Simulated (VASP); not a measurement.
# LaSi3S3 (Pm-3m) in VASP: a series of runs

LaSi3S3 is run at these levels: PBE; tasks: single point, relaxation of cell and atoms.

Everything below comes from runs of VASP 6.6.1. Logs are shortened: lines on timing, memory, paths and dates and some standing lists are left out, and cuts for length are marked.

### Step 1. The cell of the first run

Symmetry: Pm-3m, No. 221, cubic system. The conventional cell has a = 5.514 Å, b = 5.514 Å, c = 5.514 Å, α = 90.00°, β = 90.00°, γ = 90.00°. Within 3.6 Å of La (site symmetry m-3m) lie 6 Si at 2.76 Å. Within 3.6 Å of Si (site symmetry 4/mmm) lie 2 La at 2.76 Å and 4 S at 2.76 Å. S (site symmetry 4/mmm) has 4 Si at 2.76 Å within 3.6 Å.

The cell was generated, and may not be a known phase.

### Step 2. Single point, PBE

The input, INCAR:

```
  PREC = Accurate
  ENCUT = 500
  EDIFF = 1E-6
  ISMEAR = 0
  SIGMA = 0.2
  LREAL = F
  LASPH = T
  NELM = 200
  ALGO = Normal
  ISIF = 2
  LWAVE = F
  LCHARG = F
  GGA = PE
  NBANDS = 30
  GGA_COMPAT = F
  LMAXMIX = 6
```

The input, KPOINTS:

```
Automatic mesh
0
Gamma
  3 3 3
```

The input, POSCAR:

```
LaSi3S3
1.0
    5.5141836760      0.0000000000      0.0000000000
    0.0000000000      5.5141836760      0.0000000000
    0.0000000000      0.0000000000      5.5141836760
La Si S
1 3 3
Direct
    0.0000000000      0.0000000000      0.0000000000
    0.5000000000      0.0000000000      0.0000000000
    0.0000000000      0.5000000000      0.0000000000
    0.0000000000      0.0000000000      0.5000000000
    0.0000000000      0.5000000000      0.5000000000
    0.5000000000      0.0000000000      0.5000000000
    0.5000000000      0.5000000000      0.0000000000
```

Potentials or basis: VASP PAW PBE potentials, release 64 (La, Si, S).

Command:

```console
> cat potpaw_PBE.64/La/POTCAR potpaw_PBE.64/Si/POTCAR potpaw_PBE.64/S/POTCAR > POTCAR
> mpirun -np 1 vasp_std > vasp.out
```

OUTCAR:

```text
PREC = Accurate
   ENCUT = 500
   EDIFF = 1E-6
   ISMEAR = 0
   LREAL = F
   LASPH = T
   NELM = 200
   ISIF = 2
   GGA = PE

 ion  position               nearest neighbor table
   1  0.000  0.000  0.000-   2 2.76   3 2.76   4 2.76   4 2.76   3 2.76   2 2.76
   2  0.500  0.000  0.000-   1 2.76   6 2.76   7 2.76   6 2.76   7 2.76   1 2.76
   3  0.000  0.500  0.000-   1 2.76   5 2.76   7 2.76   5 2.76   1 2.76   7 2.76
   4  0.000  0.000  0.500-   1 2.76   5 2.76   6 2.76   1 2.76   5 2.76   6 2.76
   5  0.000  0.500  0.500-   3 2.76   4 2.76   3 2.76   4 2.76
   6  0.500  0.000  0.500-   2 2.76   4 2.76   2 2.76   4 2.76
   7  0.500  0.500  0.000-   2 2.76   3 2.76   2 2.76   3 2.76

  LATTYP: Found a simple cubic cell.
 ALAT       =     5.5141836760

  Lattice vectors:

 A1 = (   5.5141836760,   0.0000000000,   0.0000000000)
 A2 = (   0.0000000000,   5.5141836760,   0.0000000000)
 A3 = (   0.0000000000,   0.0000000000,   5.5141836760)

Analysis of symmetry for initial positions (statically):
=====================================================================
 Subroutine PRICEL returns:
 Original cell was already a primitive cell.

 Routine SETGRP: Setting up the symmetry group for a
 simple cubic supercell.

 Subroutine GETGRP returns: Found 48 space group operations
 (whereof 48 operations were pure point group operations)
 out of a pool of 48 trial point group operations.

The static configuration has the point symmetry O_h .

Analysis of symmetry for dynamics (positions and initial velocities):
=====================================================================
 Subroutine PRICEL returns:
 Original cell was already a primitive cell.

 Routine SETGRP: Setting up the symmetry group for a
 simple cubic supercell.

 Subroutine GETGRP returns: Found 48 space group operations
 (whereof 48 operations were pure point group operations)
 out of a pool of 48 trial point group operations.

The dynamic configuration has the point symmetry O_h .

 Subroutine INISYM returns: Found 48 space group operations
 (whereof 48 operations are pure point group operations),
 and found     1 'primitive' translations

----------------------------------------------------------------------------------------

                                     Primitive cell

  volume of cell :     167.6655

  direct lattice vectors                    reciprocal lattice vectors
     5.514183676  0.000000000  0.000000000     0.181350506  0.000000000  0.000000000
     0.000000000  5.514183676  0.000000000     0.000000000  0.181350506  0.000000000
     0.000000000  0.000000000  5.514183676     0.000000000  0.000000000  0.181350506

  length of vectors
     5.514183676  5.514183676  5.514183676     0.181350506  0.181350506  0.181350506

  position of ions in fractional coordinates (direct lattice)
     0.000000000  0.000000000  0.000000000
     0.500000000  0.000000000  0.000000000
     0.000000000  0.500000000  0.000000000
     0.000000000  0.000000000  0.500000000
     0.000000000  0.500000000  0.500000000
     0.500000000  0.000000000  0.500000000
     0.500000000  0.500000000  0.000000000

  ion indices of the primitive-cell ions
   primitive index   ion index
                 1           1
                 2           2
                 3           3
                 4           4
                 5           5
                 6           6
                 7           7

----------------------------------------------------------------------------------------

 KPOINTS: Automatic mesh

Automatic generation of k-mesh.
 Grid dimensions read from file:
 generate k-points for:    3    3    3

 Generating k-lattice:

  Cartesian coordinates                     Fractional coordinates (reciprocal lattice)
     0.060450169  0.000000000  0.000000000     0.333333333  0.000000000  0.000000000
     0.000000000  0.060450169  0.000000000     0.000000000  0.333333333  0.000000000
     0.000000000  0.000000000  0.060450169     0.000000000  0.000000000  0.333333333

  Length of vectors
     0.060450169  0.060450169  0.060450169

  Shift w.r.t. Gamma in fractional coordinates (k-lattice)
     0.000000000  0.000000000  0.000000000

 Subroutine IBZKPT returns following result:
 ===========================================

 Found      4 irreducible k-points:

 Following reciprocal coordinates:
            Coordinates               Weight
  0.000000  0.000000  0.000000      1.000000
  0.333333  0.000000  0.000000      6.000000
  0.333333  0.333333  0.000000     12.000000
  0.333333  0.333333  0.333333      8.000000
   k-points           NKPTS =      4   k-points in BZ     NKDIM =      4   number of bands    NBANDS=     30
   number of dos      NEDOS =    301   number of ions     NIONS =      7
   total plane-waves  NPLWV =  64000
   dimension x,y,z NGX =    40 NGY =   40 NGZ =   40
   dimension x,y,z NGXF=    80 NGYF=   80 NGZF=   80
   ions per type =               1   3   3
   NGX,Y,Z   is equivalent  to a cutoff of  12.06, 12.06, 12.06 a.u.
   NGXF,Y,Z  is equivalent  to a cutoff of  24.12, 24.12, 24.12 a.u.
 SYSTEM =  unknown system
   PREC   = accura    normal or accurate (medium, high low for compatibility)
   ISTART =      0    job   : 0-new  1-cont  2-samecut
   ICHARG =      2    charge: 1-file 2-atom 10-const
   ISPIN  =      1    spin polarized calculation?
   LNONCOLLINEAR =      F non collinear calculations
   LSORBIT =      F    spin-orbit coupling
   LASPH  =      T    aspherical Exc in radial PAW
   ENCUT  =  500.0 eV  36.75 Ry    6.06 a.u.  10.05 10.05 10.05*2*pi/ulx,y,z
   NELM   =    200;   NELMIN=  2; NELMDL= -5     # of ELM steps
   EDIFF  = 0.1E-05   stopping-criterion for ELM
   LREAL  =      F    real-space projection
   EDIFFG = 0.1E-04   stopping-criterion for IOM
   NSW    =      0    number of steps for IOM
   IBRION =     -1    ionic relax: 0-MD 1-quasi-New 2-CG
   NFREE  =      0    steps in history (QN), initial steepest desc. (CG)
   ISIF   =      2    stress and relaxation
   ISYM   =      2    0-nonsym 1-usesym 2-fastsym
   POTIM  = 0.5000    time-step for ionic-motion
   TEBEG  =    0.0;   TEEND  =   0.0 temperature during run
   PSTRESS=    0.0 pullay stress
   NELECT =      41.0000    total number of electrons
   NUPDOWN=      -1.0000    fix difference up-down
   EMIN   =  10.00;   EMAX   =-10.00  energy-range for DOS
   EFERMI =   0.00;   METHOD = LEGACY
   ISMEAR =     0;   SIGMA  =   0.20  broadening in eV -4-tet -1-fermi 0-gaus
   EFERMI_NEDOS =   21; number of points for ismear=-14 and -15
   IALGO  =     38    algorithm
   IMIX   =      4    mixing-type and parameters
     AMIX     =   0.40;   BMIX     =  1.00
     AMIX_MAG =   1.60;   BMIX_MAG =  1.00
  volume/ion in A,a.u.               =      23.95       161.64
  Fermi-wavevector in a.u.,A,eV,Ry     =   1.023737  1.934582 14.259403  1.048037
  Thomas-Fermi vector in A             =   2.157486
   LORBIT       =      0    0 simple, 1 ext, 2 COOP (PROOUT), +10 PAW based schemes
   GGA     = PE    functional components
   LHFCALC =     F    Hartree Fock is set to
   AEXX    =    0.0000 exact exchange contribution
   IVDW    =     0    specifies the selected vdW correction
   LEPSILON=     F    determine dielectric tensor
   LRPA    =     F    only Hartree local field effects (RPA)
 non-spin polarized calculation
 Gauss-broadening in eV      SIGMA  =   0.20
  energy-cutoff  :      500.00
  volume of cell :      167.67
 maximum number of plane-waves:      4337
   NGX = 21   NGY = 21   NGZ = 21

 number of electron      40.9999997 magnetization

 Free energy of the ion-electron system (eV)
  ---------------------------------------------------
  ext. energy  EPLUGINS =         0.00000000
  ---------------------------------------------------
  free energy    TOTEN  =       -30.52065021 eV

  energy without entropy =      -30.43740383  energy(sigma->0) =      -30.47902702

 E-fermi :   4.5874     XC(G=0):  -9.2520

 val. band max:        4.3520595327   @ k =   0.3333   0.3333   0.3333
 cond. band min:       4.6490028436   @ k =   0.3333   0.3333   0.0000
 fundamental gap:      0.2969433109
 Fermi energy:         4.5873961801

 k-point     1 :       0.0000    0.0000    0.0000
  band No.  band energies     occupation
      1     -27.3686      2.00000
      2     -11.4941      2.00000
      3     -11.4941      2.00000
      4     -11.4941      2.00000
      5      -8.0895      2.00000
      6      -7.0920      2.00000
[... 22 lines left out ...]
     29       7.6202      0.00000
     30       8.5035      0.00000

 k-point     2 :       0.3333    0.0000    0.0000
  band No.  band energies     occupation
      1     -27.3674      2.00000
      2     -11.5930      2.00000
      3     -11.4908      2.00000
      4     -11.4908      2.00000
      5      -7.7889      2.00000
      6      -7.2857      2.00000
[... 22 lines left out ...]
     29       7.5625      0.00000
     30       7.5683      0.00000

 k-point     3 :       0.3333    0.3333    0.0000
  band No.  band energies     occupation
      1     -27.3662      2.00000
      2     -11.5851      2.00000
      3     -11.5793      2.00000
      4     -11.4876      2.00000
      5      -7.5707      2.00000
      6      -7.2334      2.00000
[... 22 lines left out ...]
     29       7.5415      0.00000
     30       7.5902      0.00000

 k-point     4 :       0.3333    0.3333    0.3333
  band No.  band energies     occupation
      1     -27.3650      2.00000
      2     -11.5771      2.00000
      3     -11.5692      2.00000
      4     -11.5692      2.00000
      5      -7.4351      2.00000
      6      -7.2033      2.00000
[... 22 lines left out ...]
     29       7.5485      0.00000
     30       7.6152      0.00000

------------------------ aborting loop because EDIFF is reached ----------------------------------------

  FORCE on cell =-STRESS in cart. coord.  units (eV):
  Direction    XX          YY          ZZ          XY          YZ          ZX
  --------------------------------------------------------------------------------------
  -------------------------------------------------------------------------------------
  Total       -0.1478075     -0.1478075     -0.1478075     -0.0000000     -0.0000000      0.0000000
  in kB       -1.4124180     -1.4124180     -1.4124180     -0.0000000     -0.0000000      0.0000000
  external PRESSURE =      -1.4124180 kB  Pullay stress =       0.0000000 kB

 VOLUME and BASIS-vectors are now :
 -----------------------------------------------------------------------------
  energy-cutoff  :      500.00
  volume of cell :      167.67
      direct lattice vectors                 reciprocal lattice vectors
     5.514183676  0.000000000  0.000000000     0.181350506  0.000000000  0.000000000
     0.000000000  5.514183676  0.000000000     0.000000000  0.181350506  0.000000000
     0.000000000  0.000000000  5.514183676     0.000000000  0.000000000  0.181350506

 POSITION                                       TOTAL-FORCE (eV/Angst)
 -----------------------------------------------------------------------------------
      0.00000      0.00000      0.00000         0.000000      0.000000      0.000000
      2.75709      0.00000      0.00000         0.000000      0.000000      0.000000
      0.00000      2.75709      0.00000         0.000000      0.000000      0.000000
      0.00000      0.00000      2.75709         0.000000      0.000000      0.000000
      0.00000      2.75709      2.75709         0.000000      0.000000      0.000000
      2.75709      0.00000      2.75709         0.000000      0.000000      0.000000
      2.75709      2.75709      0.00000         0.000000      0.000000      0.000000
 -----------------------------------------------------------------------------------
    total drift:                                0.000000      0.000000     -0.000000

  FREE ENERGIE OF THE ION-ELECTRON SYSTEM (eV)
  ---------------------------------------------------
  free  energy   TOTEN  =       -30.5206502127 eV

  energy  without entropy=      -30.4374038279  energy(sigma->0) =      -30.47902702
```

It took 53 s on 1 thread of Intel Xeon 8481C, shared host; peak memory 0.25 GiB.

What came out:

| Property | Result |
| --- | --- |
| Free energy | -30.5207 eV |
| Pressure | -0.1 GPa |
| Band gap on the k mesh | zero (an odd number of electrons rules out a gap without spin polarisation) |

Levels at points of the mesh, in eV from the Fermi level:
| k point | band 15 | band 16 | band 17 | band 18 | band 19 | band 20 | band 21 | band 22 | band 23 | band 24 |
| --- | --- | --- | --- | --- | --- | --- | --- | --- | --- | --- |
| (0.00, 0.00, 0.00) | -3.39 | -3.39 | -0.60 | -0.60 | -0.60 | 0.99 | 0.99 | 0.99 | 1.43 | 1.43 |

Caveat: the k points lie up to 0.38 Å⁻¹ apart, too coarse for converged energies and pressures of a metal; spin-orbit coupling is left out, which moves the levels of the heavy elements; an odd number of electrons without spin polarisation forces a metal; a magnetic or distorted state may lie lower.

(Part 1 of 2 ends here.)

The gap in the log of VASP goes by the Fermi energy; the results here count the filled bands.